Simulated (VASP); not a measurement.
# WSe2 in VASP: single point with PBEsol+D4

Aim: the single point of WSe2 with PBEsol+D4.

Everything below comes from runs of VASP 6.6.1. Logs are shortened: lines on timing, memory, paths and dates and some standing lists are left out, and cuts for length are marked.

## Step 1: The cell of the first run

The cell holds a slab with vacuum, 3 atoms: a = 3.272 Å, b = 3.272 Å, c = 26.160 Å, α = 90.00°, β = 90.00°, γ = 120.00°.

## Step 2: Single point, PBEsol+D4

INCAR reads:

```
  ALGO = Normal
  DIPOL = 0.5 0.5 0.363
  EDIFF = 1E-6
  ENCUT = 400
  GGA = PS
  GGA_COMPAT = F
  IDIPOL = 3
  ISIF = 2
  ISMEAR = 0
  IVDW = 13
  LASPH = T
  LCHARG = F
  LDIPOL = T
  LREAL = F
  LWAVE = F
  NBANDS = 20
  NELM = 120
  NELMDL = -8
  PREC = Accurate
  SIGMA = 0.04
```

KPOINTS reads:

```
k-points
0
Gamma
  12 12 1
```

POSCAR reads:

```
WSe2
1.0
    3.2724965763      0.0000000000      0.0000000000
   -1.6362482882      2.8340651689      0.0000000000
    0.0000000000      0.0000000000     26.1600000000
Se W
2 1
Direct
    0.6666666667      0.3333333333      0.2993538484
    0.6666666667      0.3333333333      0.4268247941
    0.3333333333      0.6666666667      0.3631660836
```

Potentials or basis: VASP PAW PBE potentials, release 64 (Se, W_sv).

The run is started by

```bash
> cat potpaw_PBE.64/Se/POTCAR potpaw_PBE.64/W_sv/POTCAR > POTCAR
> mpirun -np 1 vasp_std > vasp.out
```

OUTCAR:

```text
EDIFF = 1E-6
   ENCUT = 400
   GGA = PS
   ISIF = 2
   ISMEAR = 0
   IVDW = 13
   LASPH = T
   LREAL = F
   NELM = 120
   NELMDL = -8
   PREC = Accurate

 ion  position               nearest neighbor table
   1  0.667  0.333  0.299-   3 2.52   3 2.52   3 2.52
   2  0.667  0.333  0.427-   3 2.52   3 2.52   3 2.52
   3  0.333  0.667  0.363-   2 2.52   2 2.52   2 2.52   1 2.52   1 2.52   1 2.52

  LATTYP: Found a hexagonal cell.
 ALAT       =     3.2724965763
 C/A-ratio  =     7.9938968277

  Lattice vectors:

 A1 = (   3.2724965763,   0.0000000000,   0.0000000000)
 A2 = (  -1.6362482882,   2.8340651689,   0.0000000000)
 A3 = (   0.0000000000,   0.0000000000,  26.1600000000)

Analysis of symmetry for initial positions (statically):
=====================================================================
 Subroutine PRICEL returns:
 Original cell was already a primitive cell.

 Routine SETGRP: Setting up the symmetry group for a
 hexagonal supercell.

 Subroutine GETGRP returns: Found  6 space group operations
 (whereof  6 operations were pure point group operations)
 out of a pool of 24 trial point group operations.

The static configuration has the point symmetry C_3v.

Analysis of symmetry for dynamics (positions and initial velocities):
=====================================================================
 Subroutine PRICEL returns:
 Original cell was already a primitive cell.

 Routine SETGRP: Setting up the symmetry group for a
 hexagonal supercell.

 Subroutine GETGRP returns: Found  6 space group operations
 (whereof  6 operations were pure point group operations)
 out of a pool of 24 trial point group operations.

The dynamic configuration has the point symmetry C_3v.

 Subroutine INISYM returns: Found  6 space group operations
 (whereof  6 operations are pure point group operations),
 and found     1 'primitive' translations

----------------------------------------------------------------------------------------

                                     Primitive cell

  volume of cell :     242.6201

  direct lattice vectors                    reciprocal lattice vectors
     3.272496576  0.000000000  0.000000000     0.305577096  0.176425019  0.000000000
    -1.636248288  2.834065169  0.000000000     0.000000000  0.352850037  0.000000000
     0.000000000  0.000000000 26.160000000     0.000000000  0.000000000  0.038226300

  length of vectors
     3.272496576  3.272496576 26.160000000     0.352850037  0.352850037  0.038226300

  position of ions in fractional coordinates (direct lattice)
     0.666666667  0.333333333  0.299353848
     0.666666667  0.333333333  0.426824794
     0.333333333  0.666666667  0.363166084

  ion indices of the primitive-cell ions
   primitive index   ion index
                 1           1
                 2           2
                 3           3

----------------------------------------------------------------------------------------

 KPOINTS: k-points

Automatic generation of k-mesh.
 Grid dimensions read from file:
 generate k-points for:   12   12    1

 Generating k-lattice:

  Cartesian coordinates                     Fractional coordinates (reciprocal lattice)
     0.025464758  0.014702085  0.000000000     0.083333333 -0.000000000  0.000000000
     0.000000000  0.029404170  0.000000000     0.000000000  0.083333333  0.000000000
     0.000000000  0.000000000  0.038226300     0.000000000  0.000000000  1.000000000

  Length of vectors
     0.029404170  0.029404170  0.038226300

  Shift w.r.t. Gamma in fractional coordinates (k-lattice)
     0.000000000  0.000000000  0.000000000

 Subroutine IBZKPT returns following result:
 ===========================================

 Found     19 irreducible k-points:

 Following reciprocal coordinates:
            Coordinates               Weight
  0.000000  0.000000  0.000000      1.000000
  0.083333  0.000000  0.000000      6.000000
  0.166667  0.000000  0.000000      6.000000
  0.250000  0.000000  0.000000      6.000000
  0.333333  0.000000  0.000000      6.000000
  0.416667  0.000000  0.000000      6.000000
[... 11 lines left out ...]
  0.333333  0.250000  0.000000     12.000000
  0.333333  0.333333  0.000000      2.000000
   k-points           NKPTS =     19   k-points in BZ     NKDIM =     19   number of bands    NBANDS=     20
   number of dos      NEDOS =    301   number of ions     NIONS =      3
   total plane-waves  NPLWV = 103680
   dimension x,y,z NGX =    24 NGY =   24 NGZ =  180
   dimension x,y,z NGXF=    48 NGYF=   48 NGZF=  360
   ions per type =               2   1
   NGX,Y,Z   is equivalent  to a cutoff of  12.19, 12.19, 11.44 a.u.
   NGXF,Y,Z  is equivalent  to a cutoff of  24.38, 24.38, 22.88 a.u.
 SYSTEM =  unknown system
   PREC   = accura    normal or accurate (medium, high low for compatibility)
   ISTART =      0    job   : 0-new  1-cont  2-samecut
   ICHARG =      2    charge: 1-file 2-atom 10-const
   ISPIN  =      1    spin polarized calculation?
   LNONCOLLINEAR =      F non collinear calculations
   LSORBIT =      F    spin-orbit coupling
   LASPH  =      T    aspherical Exc in radial PAW
   ENCUT  =  400.0 eV  29.40 Ry    5.42 a.u.   5.34  5.34 42.66*2*pi/ulx,y,z
   NELM   =    120;   NELMIN=  2; NELMDL= -8     # of ELM steps
   EDIFF  = 0.1E-05   stopping-criterion for ELM
   LREAL  =      F    real-space projection
   EDIFFG = 0.1E-04   stopping-criterion for IOM
   NSW    =      0    number of steps for IOM
   IBRION =     -1    ionic relax: 0-MD 1-quasi-New 2-CG
   NFREE  =      0    steps in history (QN), initial steepest desc. (CG)
   ISIF   =      2    stress and relaxation
   ISYM   =      2    0-nonsym 1-usesym 2-fastsym
   POTIM  = 0.5000    time-step for ionic-motion
   TEBEG  =    0.0;   TEEND  =   0.0 temperature during run
   PSTRESS=    0.0 pullay stress
   NELECT =      26.0000    total number of electrons
   NUPDOWN=      -1.0000    fix difference up-down
   EMIN   =  10.00;   EMAX   =-10.00  energy-range for DOS
   EFERMI =   0.00;   METHOD = LEGACY
   ISMEAR =     0;   SIGMA  =   0.04  broadening in eV -4-tet -1-fermi 0-gaus
   EFERMI_NEDOS =   21; number of points for ismear=-14 and -15
   IALGO  =     38    algorithm
   IMIX   =      4    mixing-type and parameters
     AMIX     =   0.40;   BMIX     =  1.00
     AMIX_MAG =   1.60;   BMIX_MAG =  1.00
  volume/ion in A,a.u.               =      80.87       545.76
  Fermi-wavevector in a.u.,A,eV,Ry     =   0.777601  1.469454  8.226952  0.604664
  Thomas-Fermi vector in A             =   1.880323
   LORBIT       =      0    0 simple, 1 ext, 2 COOP (PROOUT), +10 PAW based schemes
   GGA     = PS    functional components
   LHFCALC =     F    Hartree Fock is set to
   AEXX    =    0.0000 exact exchange contribution
   IVDW    =    13    specifies the selected vdW correction
   LEPSILON=     F    determine dielectric tensor
   LRPA    =     F    only Hartree local field effects (RPA)
 non-spin polarized calculation
 Gauss-broadening in eV      SIGMA  =   0.04
  energy-cutoff  :      400.00
  volume of cell :      242.62
 maximum number of plane-waves:      4453
 NGX is ok and might be reduce to    24
   NGX = 11   NGY = 11   NGZ = 85

 dipolmoment           0.000000      0.000000     -0.000000 electrons x Angstroem

 number of electron      25.9999997 magnetization

 dipolmoment           0.000000      0.000000      0.000195 electrons x Angstroem

 Free energy of the ion-electron system (eV)
  ---------------------------------------------------
  ext. energy  EPLUGINS =         0.00000000
  ---------------------------------------------------
  free energy    TOTEN  =       -23.23313282 eV

  energy without entropy =      -23.23313282  energy(sigma->0) =      -23.23313282

 E-fermi :  -2.1976     XC(G=0):  -3.1000

 val. band max:       -2.4020109669   @ k =   0.3333   0.3333   0.0000
 cond. band min:      -0.7321090629   @ k =   0.3333   0.3333   0.0000
 fundamental gap:      1.6699019040
 Fermi energy:        -2.1976134120

 k-point     1 :       0.0000    0.0000    0.0000
  band No.  band energies     occupation
      1     -76.3413      2.00000
      2     -40.6066      2.00000
      3     -40.4595      2.00000
      4     -40.4595      2.00000
      5     -17.3091      2.00000
      6     -15.9911      2.00000
[... 12 lines left out ...]
     19       2.4523      0.00000
     20       2.7776      0.00000

 k-point     2 :       0.0833    0.0000    0.0000
  band No.  band energies     occupation
      1     -76.3406      2.00000
      2     -40.6033      2.00000
      3     -40.4765      2.00000
      4     -40.4635      2.00000
      5     -17.2008      2.00000
      6     -15.9375      2.00000
[... 12 lines left out ...]
     19       2.5919      0.00000
     20       2.9720      0.00000

 k-point     3 :       0.1667    0.0000    0.0000
  band No.  band energies     occupation
      1     -76.3385      2.00000
      2     -40.5944      2.00000
      3     -40.5227      2.00000
      4     -40.4743      2.00000
      5     -16.8902      2.00000
      6     -15.7839      2.00000
[... 12 lines left out ...]
     19       2.9871      0.00000
     20       3.3953      0.00000

 k-point     4 :       0.2500    0.0000    0.0000
  band No.  band energies     occupation
      1     -76.3357      2.00000
      2     -40.5852      2.00000
      3     -40.5821      2.00000
      4     -40.4890      2.00000
      5     -16.4221      2.00000
      6     -15.5549      2.00000
[... 314 lines left out ...]
 k-point    18 :       0.3333    0.2500    0.0000
  band No.  band energies     occupation
      1     -76.3290      2.00000
      2     -40.6653      2.00000
      3     -40.5902      2.00000
      4     -40.5532      2.00000
      5     -15.0067      2.00000
      6     -14.8684      2.00000
[... 12 lines left out ...]
     19       4.7681      0.00000
     20       6.0799      0.00000

 k-point    19 :       0.3333    0.3333    0.0000
  band No.  band energies     occupation
      1     -76.3286      2.00000
      2     -40.6461      2.00000
      3     -40.6198      2.00000
      4     -40.5515      2.00000
      5     -14.9132      2.00000
      6     -14.8188      2.00000
[... 12 lines left out ...]
     19       4.1252      0.00000
     20       6.3238      0.00000

------------------------ aborting loop because EDIFF is reached ----------------------------------------

 vacuum level on the upper side and lower side of the slab       (xc-potential included)        -0.005        -0.008

  DFT-D4 for vdW energy calculation

  Edisp (eV):   -0.57585

  FORCE on cell =-STRESS in cart. coord.  units (eV):
  Direction    XX          YY          ZZ          XY          YZ          ZX
  --------------------------------------------------------------------------------------
  -------------------------------------------------------------------------------------
  Total      -0.43576    -0.43576     0.30268     0.00000     0.00000     0.00000
  in kB      -2.87762    -2.87762     1.99881     0.00000     0.00000     0.00000
  external pressure =       -1.25 kB  Pullay stress =        0.00 kB

 VOLUME and BASIS-vectors are now :
 -----------------------------------------------------------------------------
  energy-cutoff  :      400.00
  volume of cell :      242.62
      direct lattice vectors                 reciprocal lattice vectors
     3.272496576  0.000000000  0.000000000     0.305577096  0.176425019  0.000000000
    -1.636248288  2.834065169  0.000000000     0.000000000  0.352850037  0.000000000
     0.000000000  0.000000000 26.160000000     0.000000000  0.000000000  0.038226300

 POSITION                                       TOTAL-FORCE (eV/Angst)
 -----------------------------------------------------------------------------------
      1.63625      0.94469      7.83110        -0.000000      0.000000     -0.066709
      1.63625      0.94469     11.16574         0.000000     -0.000000      0.127443
     -0.00000      1.88938      9.50042        -0.000000      0.000000     -0.060735
 -----------------------------------------------------------------------------------
    total drift:                                0.000000     -0.000000      0.000613

  FREE ENERGIE OF THE ION-ELECTRON SYSTEM (eV)
  ---------------------------------------------------
  free  energy   TOTEN  =       -23.8089868326 eV

  energy  without entropy=      -23.8089868326  energy(sigma->0) =      -23.80898683

 vacuum level on the upper side and lower side of the slab         2.743         2.739
```

Run time: 2.3 min. Hardware: 1 thread of Intel Xeon 8259CL, shared host; peak memory 0.33 GiB.

What came out:

| Quantity | Value |
| --- | --- |
| Free energy | -23.8090 eV |
| Largest force | 0.127 eV/Å |
| Band gap on the k mesh | 1.67 eV |
| Dispersion energy per atom | -0.192 eV |

Forces in eV/Å, atoms in the order of the input:
```
Se   0.000  0.000 -0.067
Se   0.000  0.000  0.127
W    0.000  0.000 -0.061
```

Caveat: the PAW data sets were made with another functional, which shifts forces and pressure a little; spin-orbit coupling is left out, which moves the levels of the heavy elements.
